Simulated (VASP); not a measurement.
# MnSi (P2_13) in VASP: electric field gradients with PBEsol

Aim: the electric field gradients of MnSi with PBEsol.

Everything below comes from runs of VASP 6.6.1. Logs are shortened: lines on timing, memory, paths and dates and some standing lists are left out, and cuts for length are marked.

## (1) The cell of the first run

The structure is cubic, space group P2_13 (No. 198). Conventional cell: a = 4.548 Å, b = 4.548 Å, c = 4.548 Å, α = 90.00°, β = 90.00°, γ = 90.00°. Within 3.0 Å of Mn (site symmetry 3) lie 7 Si at 2.30 to 2.53 Å and 6 Mn at 2.79 Å. Si (site symmetry 3) has 7 Mn at 2.30 to 2.53 Å and 6 Si at 2.81 Å within 3.0 Å.

## (2) Electric field gradients, PBEsol, collinear spin, ferromagnetic start

INCAR

```
ALGO = Normal ; EDIFF = 1E-8
ENCUT = 520 ; GGA = PS
ISIF = 2 ; ISMEAR = -1
ISPIN = 2 ; LASPH = True
LCHARG = False ; LEFG = True
LMAXMIX = 4 ; LORBIT = 11
LREAL = False ; LWAVE = False
MAGMOM = 3.5 3.5 3.5 3.5 0 0 0 0 ; NBANDS = 48
NELM = 150 ; PREC = Accurate
SIGMA = 0.05
```

KPOINTS

```
k-points
0
Gamma
  7 7 7
```

POSCAR

```
MnSi
1.0
    4.5480000000      0.0000000000      0.0000000000
    0.0000000000      4.5480000000      0.0000000000
    0.0000000000      0.0000000000      4.5480000000
Mn Si
4 4
Direct
    0.1380000000      0.1380000000      0.1380000000
    0.3620000000      0.8620000000      0.6380000000
    0.6380000000      0.3620000000      0.8620000000
    0.8620000000      0.6380000000      0.3620000000
    0.8460000000      0.8460000000      0.8460000000
    0.6540000000      0.1540000000      0.3460000000
    0.3460000000      0.6540000000      0.1540000000
    0.1540000000      0.3460000000      0.6540000000
```

Potentials or basis: VASP PAW PBE potentials, release 64 (Mn_pv, Si).

On the command line:

```
> cat potpaw_PBE.64/Mn_pv/POTCAR potpaw_PBE.64/Si/POTCAR > POTCAR
> mpirun -np 1 vasp_std > vasp.out
```

OUTCAR:

```text
EDIFF = 1E-8
   ENCUT = 520
   GGA = PS
   ISIF = 2
   ISMEAR = -1
   ISPIN = 2
   LASPH = True
   LORBIT = 11
   LREAL = False
   NELM = 150
   PREC = Accurate

 ion  position               nearest neighbor table
   1  0.138  0.138  0.138-   5 2.30   6 2.40   7 2.40   8 2.40   7 2.53   8 2.53   6 2.53   3 2.79
                             4 2.79   2 2.79   2 2.79   4 2.79   3 2.79
   2  0.362  0.862  0.638-   6 2.30   5 2.40   7 2.40   8 2.40   7 2.53   8 2.53   5 2.53   1 2.79
                             1 2.79   3 2.79   3 2.79   4 2.79   4 2.79
   3  0.638  0.362  0.862-   7 2.30   6 2.40   5 2.40   8 2.40   8 2.53   6 2.53   5 2.53   1 2.79
                             4 2.79   2 2.79   2 2.79   4 2.79   1 2.79
   4  0.862  0.638  0.362-   8 2.30   6 2.40   7 2.40   5 2.40   6 2.53   5 2.53   7 2.53   1 2.79
                             3 2.79   2 2.79   1 2.79   2 2.79   3 2.79
   5  0.846  0.846  0.846-   1 2.30   2 2.40   3 2.40   4 2.40   3 2.53   4 2.53   2 2.53   6 2.81
                             7 2.81   8 2.81   6 2.81   8 2.81   7 2.81
   6  0.654  0.154  0.346-   2 2.30   1 2.40   3 2.40   4 2.40   3 2.53   4 2.53   1 2.53   8 2.81
                             5 2.81   5 2.81   7 2.81   7 2.81   8 2.81
   7  0.346  0.654  0.154-   3 2.30   2 2.40   1 2.40   4 2.40   4 2.53   2 2.53   1 2.53   8 2.81
                             5 2.81   8 2.81   6 2.81   6 2.81   5 2.81
   8  0.154  0.346  0.654-   4 2.30   2 2.40   3 2.40   1 2.40   2 2.53   1 2.53   3 2.53   7 2.81
                             5 2.81   7 2.81   5 2.81   6 2.81   6 2.81

  LATTYP: Found a simple cubic cell.
 ALAT       =     4.5480000000

  Lattice vectors:

 A1 = (   4.5480000000,   0.0000000000,   0.0000000000)
 A2 = (   0.0000000000,   4.5480000000,   0.0000000000)
 A3 = (   0.0000000000,   0.0000000000,   4.5480000000)

Analysis of symmetry for initial positions (statically):
=====================================================================
 Subroutine PRICEL returns:
 Original cell was already a primitive cell.

 Routine SETGRP: Setting up the symmetry group for a
 simple cubic supercell.

 Subroutine GETGRP returns: Found 12 space group operations
 (whereof  3 operations were pure point group operations)
 out of a pool of 48 trial point group operations.

The static configuration has the point symmetry C_3 .
 The point group associated with its full space group is T   .

Analysis of symmetry for dynamics (positions and initial velocities):
=====================================================================
[... 2573 lines left out ...]
      0.62762      0.62762      0.62762        -0.150839     -0.150839     -0.150839
      1.64638      3.92038      2.90162         0.150839      0.150839     -0.150839
      2.90162      1.64638      3.92038        -0.150839      0.150839      0.150839
      3.92038      2.90162      1.64638         0.150839     -0.150839      0.150839
      3.84761      3.84761      3.84761        -0.065912     -0.065912     -0.065912
      2.97439      0.70039      1.57361         0.065912      0.065912     -0.065912
      1.57361      2.97439      0.70039        -0.065912      0.065912      0.065912
      0.70039      1.57361      2.97439         0.065912     -0.065912      0.065912
 -----------------------------------------------------------------------------------
    total drift:                               -0.000001     -0.000000      0.000000

  FREE ENERGIE OF THE ION-ELECTRON SYSTEM (eV)
  ---------------------------------------------------
  free  energy   TOTEN  =       -66.1620901684 eV

  energy  without entropy=      -66.1208024881  energy(sigma->0) =      -66.14144633

 Electric field gradients (V/A^2)
---------------------------------------------------------------------
 ion       V_xx      V_yy      V_zz      V_xy      V_xz      V_yz
---------------------------------------------------------------------
   1      -0.000    -0.000    -0.000     0.362     0.362     0.362
   2      -0.000     0.000    -0.000     0.362    -0.362    -0.362
   3      -0.000     0.000    -0.000    -0.362    -0.362     0.362
   4      -0.000     0.000     0.000    -0.362     0.362    -0.362
   5       0.000    -0.000    -0.000   -16.896   -16.896   -16.896
   6       0.000    -0.000     0.000   -16.896    16.896    16.896
   7       0.000    -0.000     0.000    16.896    16.896   -16.896
   8       0.000    -0.000     0.000    16.896   -16.896    16.896
---------------------------------------------------------------------

 Electric field gradients after diagonalization (V/A^2)
 (convention: |V_zz| > |V_xx| > |V_yy|)
----------------------------------------------------------------------
 ion       V_xx      V_yy      V_zz     asymmetry (V_yy - V_xx)/ V_zz
----------------------------------------------------------------------
   1      -0.362    -0.362     0.725       0.000
   2      -0.362    -0.362     0.725       0.000
   3      -0.362    -0.362     0.725       0.000
   4      -0.362    -0.362     0.725       0.000
   5      16.896    16.896   -33.792       0.000
   6      16.896    16.896   -33.792       0.000
   7      16.896    16.896   -33.792       0.000
   8      16.896    16.896   -33.792       0.000
----------------------------------------------------------------------

           NMR quadrupolar parameters

 Cq : quadrupolar parameter    Cq=e*Q*V_zz/h
 eta: asymmetry parameters     (V_yy - V_xx)/ V_zz
 Q  : nuclear electric quadrupole moment in mb (millibarn)
----------------------------------------------------------------------
 ion       Cq(MHz)       eta       Q (mb)
----------------------------------------------------------------------
   1       0.002       0.000       1.000
   2       0.002       0.000       1.000
   3       0.002       0.000       1.000
   4       0.002       0.000       1.000
   5      -0.082       0.000       1.000
   6      -0.082       0.000       1.000
   7      -0.082       0.000       1.000
   8      -0.082       0.000       1.000
----------------------------------------------------------------------

 total charge

# of ion       s       p       d       tot
------------------------------------------
    1        0.330   6.377   5.277  11.984
    2        0.330   6.377   5.277  11.984
    3        0.330   6.377   5.277  11.984
    4        0.330   6.377   5.277  11.984
    5        0.742   0.889   0.000   1.631
    6        0.742   0.889   0.000   1.631
    7        0.742   0.889   0.000   1.631
    8        0.742   0.889   0.000   1.631
--------------------------------------------------
tot          4.287  29.067  21.108  54.462

 magnetization (x)

# of ion       s       p       d       tot
------------------------------------------
    1        0.000   0.006   1.034   1.040
    2        0.000   0.006   1.034   1.040
    3        0.000   0.006   1.034   1.040
    4        0.000   0.006   1.034   1.040
    5       -0.013  -0.035   0.000  -0.048
    6       -0.013  -0.035   0.000  -0.048
    7       -0.013  -0.035   0.000  -0.048
    8       -0.013  -0.035   0.000  -0.048
--------------------------------------------------
tot         -0.050  -0.117   4.137   3.969
```

stdout:

```text
POSCAR found type information on POSCAR MnSi
 POSCAR found :  2 types and       8 ions
 scaLAPACK will be used
 -----------------------------------------------------------------------------
|                                                                             |
|                                                                             |
|     You enforced a specific xc type in the INCAR file but a different       |
|     I HOPE YOU KNOW WHAT YOU ARE DOING!                                     |
|                                                                             |
 -----------------------------------------------------------------------------

 LDA part: xc-table for (Slater+PW92), standard interpolation
 POSCAR, INCAR and KPOINTS ok, starting setup
 FFT: planning ... GRIDC
 FFT: planning ... GRID_SOFT
 FFT: planning ... GRID
 WAVECAR not read
 entering main loop
ion   1

ion   2

ion   3

ion   4

ion   5

ion   6

ion   7

ion   8
```

Wall time 6.2 min (1 thread of Intel Xeon 8481C, shared host); peak memory 0.32 GiB.

Results:

- Free energy: -66.1621 eV
- Pressure: -10.5 GPa
- Largest force: 0.261 eV/Å
- Net moment: 3.93 μB per cell
- Site moments: Mn +1.04; Si -0.05 μB
- Largest electric field gradient by atom: Mn +0.7; Si -33.8 V/Å²
- Valence electrons inside the program's atomic spheres: Mn 11.98; Si 1.63

Forces in eV/Å, atoms in the order of the input:
```
Mn  -0.151 -0.151 -0.151
Mn   0.151  0.151 -0.151
Mn  -0.151  0.151  0.151
Mn   0.151 -0.151  0.151
Si  -0.066 -0.066 -0.066
Si   0.066  0.066 -0.066
Si  -0.066  0.066  0.066
Si   0.066 -0.066  0.066
```

Levels at points of the mesh, in eV from the Fermi level:
Spin up:
```csv
k point,band 33,band 34,band 35,band 36,band 37,band 38,band 39,band 40
"(0.00, 0.00, 0.00)",-0.37,-0.37,-0.31,-0.31,0.70,0.70,0.70,2.87
```
Spin down:
| k point | band 28 | band 29 | band 30 | band 31 | band 32 | band 33 | band 34 | band 35 | band 36 | band 37 |
| --- | --- | --- | --- | --- | --- | --- | --- | --- | --- | --- |
| (0.00, 0.00, 0.00) | -1.83 | -1.39 | -1.39 | -1.39 | 0.62 | 0.62 | 0.62 | 0.93 | 0.93 | 1.49 |

Electric field gradients, principal values (V/Å²):
```
atom   least  middle  greatest (by size)
1 Mn  -0.362  -0.362               0.725
2 Mn  -0.362  -0.362               0.725
3 Mn  -0.362  -0.362               0.725
4 Mn  -0.362  -0.362               0.725
5 Si  16.896  16.896             -33.792
6 Si  16.896  16.896             -33.792
7 Si  16.896  16.896             -33.792
8 Si  16.896  16.896             -33.792
```

Caveat: the cell stands under tension; without QUAD_EFG the Cq values of the log hold for a quadrupole moment of 1 mb, not for the nuclei; the PAW data sets were made with another functional, which shifts forces and pressure a little.
